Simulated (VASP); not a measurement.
# Hf2Se3S3 in VASP: a series of runs, part 2 of 2

VASP 6.6.1. Earlier steps stand in the parts before.

## 4. Single point, PBE+D3(BJ)

Contents of INCAR:

```
  ALGO = Normal
  EDIFF = 1E-6
  ENCUT = 400
  GGA = PE
  GGA_COMPAT = False
  ISIF = 2
  ISMEAR = -1
  ISYM = -1
  IVDW = 12
  LASPH = True
  LCHARG = False
  LREAL = Auto
  LWAVE = False
  NBANDS = 70
  NELM = 120
  PREC = Accurate
  SIGMA = 0.0758
```

Contents of KPOINTS:

```
explicit points
1
Reciprocal
  0.25000000   0.25000000   0.25000000 1
```

Contents of POSCAR:

```
Hf2Se3S3
1.0
    7.3673110000     -0.0439010000     -0.0180960000
   -0.0439010000      7.5102110000     -0.0415870000
   -0.0180960000     -0.0415870000      7.3739650000
Hf Se S
4 6 6
Direct
    0.0320754304      0.6204214767      0.9794179800
    0.4778148882      0.7185798415      0.5293163336
    0.4536566267      0.8520125639      0.0216209348
    0.8952474802      0.2340384772      0.2162956234
    0.6237866962      0.1575994678      0.9667779998
    0.1148748227      0.3094045515     -0.0467851445
    0.6043489481      0.9576081637      0.3539289038
    0.7529851827      0.7846466527      0.7736100077
    0.4845104418      0.3763081456      0.3984197413
   -0.0009801725      0.1508923381      0.5379885072
    0.2770554542      0.6637498338      0.2532832689
    0.2209256581      0.8879319497      0.7515434772
    0.5208791913      0.5811117037      0.8346933464
    0.2593160434      0.3366916790      0.5949291297
    0.8172934888      0.5435691549      0.2053537213
    0.1390373006      0.8931188326      0.1719288269
```

Potentials or basis: VASP PAW PBE potentials, release 64 (Hf_pv, Se, S).

The run is started by

```
> cat potpaw_PBE.64/Hf_pv/POTCAR potpaw_PBE.64/Se/POTCAR potpaw_PBE.64/S/POTCAR > POTCAR
> mpirun -np 1 vasp_std > vasp.out
```

OUTCAR:

```text
EDIFF = 1E-6
   ENCUT = 400
   GGA = PE
   ISIF = 2
   ISMEAR = -1
   ISYM = -1
   IVDW = 12
   LASPH = True
   LREAL = Auto
   NELM = 120
   PREC = Accurate
 IVDW          = 12

 ion  position               nearest neighbor table
   1  0.032  0.620  0.979-  15 2.37   6 2.43  16 2.59  11 2.72   8 2.85  12 2.97   4 3.54   3 3.55

   2  0.478  0.719  0.529-   7 2.41  13 2.51  11 2.54   9 2.74   8 2.74  12 2.82  14 3.31   3 3.76

   3  0.454  0.852  0.022-  13 2.50  11 2.58  16 2.59   5 2.64  12 2.64   7 2.79   8 2.92   1 3.55
                             2 3.76
   4  0.895  0.234  0.216-  15 2.40  10 2.57   6 2.60   5 2.76   7 3.15  16 3.16   1 3.54
   5  0.624  0.158  0.967-   3 2.64   4 2.76
   6  0.115  0.309  0.953-   1 2.43   4 2.60
   7  0.604  0.958  0.354-   2 2.41   3 2.79   4 3.15
   8  0.753  0.785  0.774-  13 2.33   2 2.74   1 2.85   3 2.92
   9  0.485  0.376  0.398-  14 2.23   2 2.74
  10  0.999  0.151  0.538-  14 2.39   4 2.57
  11  0.277  0.664  0.253-  16 2.10   2 2.54   3 2.58   1 2.72
  12  0.221  0.888  0.752-   3 2.64   2 2.82   1 2.97
  13  0.521  0.581  0.835-   8 2.33   3 2.50   2 2.51
[... 143 lines left out ...]
  band No.  band energies     occupation
      1     -28.6745      2.00000
      2     -28.5653      2.00000
      3     -28.4823      2.00000
      4     -28.4569      2.00000
      5     -28.3455      2.00000
      6     -28.3316      2.00000
[... 60 lines left out ...]
     67       5.7624      0.00000
     68       5.8143      0.00000
 [bands above 68 left out]

------------------------ aborting loop because EDIFF is reached ----------------------------------------

 Edisp (eV)   -4.96838

 E8    (eV) :    -2.1358

  FORCE on cell =-STRESS in cart. coord.  units (eV):
  Direction    XX          YY          ZZ          XY          YZ          ZX
  --------------------------------------------------------------------------------------
  -------------------------------------------------------------------------------------
  Total      -9.39098     3.16818    -2.73618    -4.51023    -1.21205    -1.30870
  in kB     -36.87999    12.44197   -10.74546   -17.71244    -4.75994    -5.13947
  external pressure =      -11.73 kB  Pullay stress =        0.00 kB

 VOLUME and BASIS-vectors are now :
 -----------------------------------------------------------------------------
  energy-cutoff  :      400.00
  volume of cell :      407.97
      direct lattice vectors                 reciprocal lattice vectors
     7.367311000 -0.043901000 -0.018096000     0.135740303  0.000795340  0.000337598
    -0.043901000  7.510211000 -0.041587000     0.000795340  0.133160870  0.000752940
    -0.018096000 -0.041587000  7.373965000     0.000337598  0.000752940  0.135617327

 POSITION                                       TOTAL-FORCE (eV/Angst)
 -----------------------------------------------------------------------------------
      0.19135      4.61736      7.19581         0.281833      1.856352     -0.000553
      3.47909      5.35370      3.86463        -1.545273     -0.548623      1.240953
      3.30443      6.37798      0.11579        -0.361202      0.869559     -0.889010
      6.58138      1.70938      1.56902        -1.609410     -0.371036     -1.235541
      4.57122      1.11602      7.11115         0.732205      0.240994      0.496042
      0.81549      2.27901      7.01403         0.471276     -1.127637      0.334554
[... 8 lines left out ...]
      5.99368      4.03790      1.47688        -0.295502      0.173241      0.598272
      0.98201      6.69426      1.22814        -0.371976      1.120275     -0.429635
 -----------------------------------------------------------------------------------
    total drift:                               -0.006729      0.002765     -0.003890

  FREE ENERGIE OF THE ION-ELECTRON SYSTEM (eV)
  ---------------------------------------------------
  free  energy   TOTEN  =      -101.1160994870 eV

  energy  without entropy=     -101.0965713059  energy(sigma->0) =     -101.10633540
```

stdout:

```text
POSCAR found type information on POSCAR HfSeS
 POSCAR found :  3 types and      16 ions
 scaLAPACK will be used
 LDA part: xc-table for (Slater+PW92), standard interpolation
 POSCAR, INCAR and KPOINTS ok, starting setup
 FFT: planning ... GRIDC
 FFT: planning ... GRID_SOFT
 FFT: planning ... GRID
 WAVECAR not read
 entering main loop
```

It took 97 s on 1 thread of Intel Xeon 8259CL, shared host; peak memory 0.32 GiB.

Results:

* Free energy: -101.1161 eV
* Pressure: -1.2 GPa
* Largest force: 2.260 eV/Å
* Dispersion energy per atom: -0.311 eV

Forces on the atoms (eV/Å):
```
Hf   0.282  1.856 -0.001
Hf  -1.545 -0.549  1.241
Hf  -0.361  0.870 -0.889
Hf  -1.609 -0.371 -1.236
Se   0.732  0.241  0.496
Se   0.471 -1.128  0.335
Se   0.994  1.120 -0.556
Se   0.315 -0.703 -0.042
Se  -0.143  0.430 -0.287
Se  -0.136  0.880 -0.624
S   -0.131 -1.144  0.089
S    1.422 -1.715  0.385
S    0.484 -0.843  0.623
S   -0.107 -0.239  0.296
S   -0.296  0.173  0.598
S   -0.372  1.120 -0.430
```

Stress tensor (GPa, compression positive):
```
-3.69 -1.77 -0.51
-1.77  1.24 -0.48
-0.51 -0.48 -1.07
```

Levels at points of the mesh, in eV from the Fermi level:
```tsv
k point	band 53	band 54	band 55	band 56	band 57	band 58	band 59	band 60
(0.25, 0.25, 0.25)	-1.16	-1.03	-0.68	-0.34	0.34	0.70	0.86	1.04
```

Caveat: the atoms stand as in a frame of molecular dynamics; spin-orbit coupling is left out, which moves the levels of the heavy elements.

## 5. Single point, PBE+D3(BJ)

Contents of INCAR:

```
PREC = Accurate ; ENCUT = 400
EDIFF = 1E-6 ; ISMEAR = -1
SIGMA = 0.05 ; LREAL = Auto
LASPH = T ; NELM = 120
ALGO = Normal ; ISIF = 2
LWAVE = F ; LCHARG = F
GGA = PE ; IVDW = 12
NBANDS = 70 ; ISYM = -1
GGA_COMPAT = F
```

KPOINTS is that of step 4.

Contents of POSCAR:

```
Hf2Se3S3
1.0
    7.3673110000     -0.0439010000     -0.0180960000
   -0.0439010000      7.5102110000     -0.0415870000
   -0.0180960000     -0.0415870000      7.3739650000
Hf Se S
4 6 6
Direct
    0.0212436573      0.6232529947      0.9847038395
    0.4767000552      0.7226221554      0.5360148918
    0.4574690574      0.8553403204      0.0287093033
    0.8907565341      0.2308963589      0.2082687424
    0.6319787283      0.1644165387      0.9677158595
    0.1263451245      0.3017894798      0.9564525815
    0.5987522041      0.9624629583      0.3501112315
    0.7568211750      0.7830390189      0.7730311548
    0.4847353818      0.3922379911      0.4063699479
    1.0021816628      0.1485159336      0.5312771096
    0.2743494850      0.6558503721      0.2564374089
    0.2526198852      0.8619987408      0.7378786516
    0.5425864892      0.5678221079      0.8576178031
    0.2729928130      0.3270310158      0.6137801463
    0.8043566992      0.5366167358      0.2020306469
    0.1175032796      0.9076281358      0.1648663739
```

The run is started by

```
> cat potpaw_PBE.64/Hf_pv/POTCAR potpaw_PBE.64/Se/POTCAR potpaw_PBE.64/S/POTCAR > POTCAR
> mpirun -np 1 vasp_std > vasp.out
```

Wall time 92 s (1 thread of Intel Xeon 8259CL, shared host); peak memory 0.32 GiB.

The run converged. Its results:

```yaml
Free_energy: -101.8729 eV
Pressure: -2.1 GPa
Largest_force: 1.768 eV/Å
Dispersion_energy_per_atom: -0.311 eV
```

Forces on the atoms (eV/Å):
```
Hf   0.838  0.709  0.272
Hf  -0.744 -0.742  1.422
Hf  -0.605  0.390 -0.988
Hf  -0.827 -0.778 -0.785
Se   0.134 -0.292  0.192
Se  -0.109  0.242  0.521
Se   0.983  0.952 -0.076
Se  -0.005 -0.536  0.036
Se  -0.325 -0.442 -0.445
Se   0.117  0.908 -0.091
S   -0.284 -0.084 -0.049
S    0.058 -0.432  0.684
S    0.395  0.107 -0.243
S   -0.426 -0.185 -0.194
S    0.160  0.475  0.579
S    0.642 -0.294 -0.835
```

Stress tensor (GPa, compression positive):
```
-4.16 -1.35 -0.49
-1.35 -0.37  0.03
-0.49  0.03 -1.91
```

Levels at points of the mesh, in eV from the Fermi level:
```
           k point  band 54  band 55  band 56  band 57  band 58  band 59
(0.25, 0.25, 0.25)    -1.01    -0.71    -0.38     0.38     0.69     0.81
```

Caveat: the atoms stand as in a frame of molecular dynamics; spin-orbit coupling is left out, which moves the levels of the heavy elements.

## 6. The runs side by side

```tsv
cell	smearing	pressure (GPa)	largest force (eV/Å)
as given, atomic positions A	fermi-dirac 0.0758 eV	-2.7	3.03
as given, atomic positions B	fermi-dirac 0.0758 eV	-3.9	1.83
as given, atomic positions C	fermi-dirac 0.0758 eV	-1.2	2.26
as given, atomic positions D	fermi-dirac 0.05 eV	-2.1	1.77
```

Alike in all rows: task single point; level PBE+D3(BJ); potentials or basis VASP PAW PBE potentials, release 64 (Hf_pv, Se, S); no spin polarisation; k mesh 1 × 1 × 1, shifted; cutoff (eV) 400.

Caveats: the atoms stand as in a frame of molecular dynamics; spin-orbit coupling is left out, which moves the levels of the heavy elements.

Absolute energies hang on the potentials; compare differences alone.
